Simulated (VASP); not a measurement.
Set up this calculation in VASP 6.6.1, as the native input.

```yaml
Task: relaxation of cell and atoms
Functional: B3LYP
Potentials_or_basis: VASP PAW PBE potentials, release 64 (In_d)
Cutoff: 600 eV
k_mesh: 5 × 5 × 5
Occupations: fermi-dirac, width 0.05 eV
Spin: no spin polarisation
Dipole_correction: no
Grid_for_exact_exchange_PRECFOCK: Normal
Further_INCAR_settings: ALGO = Normal; EDIFF = 1e-07; IBRION = 2; EDIFFG = -0.01; NSW = 60; ISIF = 3
Share_of_exact_exchange: 0.2
```

In:

```
In
1.0
    -1.88253    1.88253    1.88253
     1.88253   -1.88253    1.88253
     1.88253    1.88253   -1.88253
In
1
Cartesian
  0.0000 0.0000 0.0000
```

This isn't the form of In at room conditions, which is tetragonal.

The input as run:

POSCAR

```
In
1.0
   -1.8825252400      1.8825252400      1.8825252400
    1.8825252400     -1.8825252400      1.8825252400
    1.8825252400      1.8825252400     -1.8825252400
In
1
Direct
    0.0000000000      0.0000000000      0.0000000000
```

INCAR.step1

```
SYSTEM = In
PREC = Accurate
ENCUT = 600
EDIFF = 1E-5
ISMEAR = -1
SIGMA = 0.05
LREAL = .FALSE.
LASPH = .TRUE.
NELM = 60
ALGO = Normal
LWAVE = .TRUE.
LCHARG = .FALSE.
GGA = PE
NBANDS = 12
```

INCAR.step2

```
SYSTEM = In
PREC = Accurate
ENCUT = 600
EDIFF = 1E-7
ISMEAR = -1
SIGMA = 0.05
LREAL = .FALSE.
LASPH = .TRUE.
NELM = 60
ALGO = Normal
ISIF = 3
LWAVE = .FALSE.
LCHARG = .FALSE.
GGA = B3
LHFCALC = .TRUE.
AEXX = 0.2
AGGAX = 0.72
AGGAC = 0.81
ALDAC = 0.19
PRECFOCK = Normal
IBRION = 2
NSW = 60
EDIFFG = -0.01
ISTART = 1
```

KPOINTS

```
regular mesh
0
G
  5 5 5
  0 0 0
```

Potentials or basis: VASP PAW PBE potentials, release 64 (In_d).

Launch:

```console
$ cat potpaw_PBE.64/In_d/POTCAR > POTCAR
$ cp INCAR.step1 INCAR
$ mpirun -np 1 vasp_std > vasp.out
$ cp INCAR.step2 INCAR
$ mpirun -np 1 vasp_std > vasp.out
```

It gave:

| Item | Value |
| --- | --- |
| Relaxed volume | 29.12 Å³/atom |
| Relaxed cell | a = 3.357 Å, b = 3.357 Å, c = 3.357 Å, α = 109.47°, β = 109.47°, γ = 109.47° |
| Space group after relaxing (to 0.1 Å) | Im-3m (No. 229) |
| Energy gained by relaxing | 23.6 meV/atom |
| Ionic steps | 3 |
| Pressure after relaxing | 0.0 GPa |
| Band gap on the k mesh | zero (an odd number of electrons rules out a gap without spin polarisation) |

Caveat: the k points lie up to 0.46 Å⁻¹ apart in the final cell, too coarse for converged energies and pressures of a metal; the PAW data sets were made with another functional, which shifts forces and pressure a little; spin-orbit coupling is left out, which moves the levels of the heavy elements.

It took 16 min on 1 thread of Intel(R) Xeon(R) Platinum 8259CL CPU @ 2.50GHz (Skylake/Cascade Lake), on a shared host, peak memory 0.17 GiB.
